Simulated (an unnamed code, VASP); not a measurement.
# One calculation of AlP, two programs

```
Al P
1.0
     0.01358    2.72372    2.72372
     2.72372    0.01358    2.72372
     2.72372    2.72372    0.01358
Al P
1 1
Direct
  0.99962 0.99962 0.99962
  0.75038 0.75038 0.75038
```

Change from the starting cell: equal xy, yz and zx engineering shears of +0.5 %.

Alike in both runs: functional LDA; k mesh 8 × 8 × 8; no spin polarisation.

The unnamed code relaxed the structure, and its values are those at the end. VASP's run is a single point on that final structure, the one shown.

|  | VASP | unnamed code |
| --- | --- | --- |
| version | VASP 6.6.1 | unnamed code |
| potentials or method | VASP PAW LDA potentials, release 64 (Al, P), cutoff 500 eV | all-electron LAPW, scalar-relativistic |
| occupations | gaussian, width 0.01 eV | fixed |

The unnamed code gave:

```
gap on the k mesh at the Fermi level (eV) : 1.40
pressure (GPa)                            : 0.0
```

Question: What did VASP give for the same quantities?

Answer: gap on the k mesh at the Fermi level (eV): 1.39; pressure (GPa): 0.1.

LDA's correlation is that of Perdew and Zunger in VASP and of Perdew and Wang (1992) in the unnamed code. The unnamed code ran all-electron here, and VASP with PAW potentials.

Time and hardware:

- unnamed code: 33 s of wall time on 1 thread of an Arm Neoverse V2, started by `dft run input.yaml --threads 1 --pin off --max-ram 3072MiB --backend cpu --events-out ev --progress --plain --runs-dir out`.

Each time is that of a single run on a shared host, so it is rough. The unnamed code's time covers its whole relaxation, of 3 steps. The unnamed code was a development build. These times show the scale of the cost.
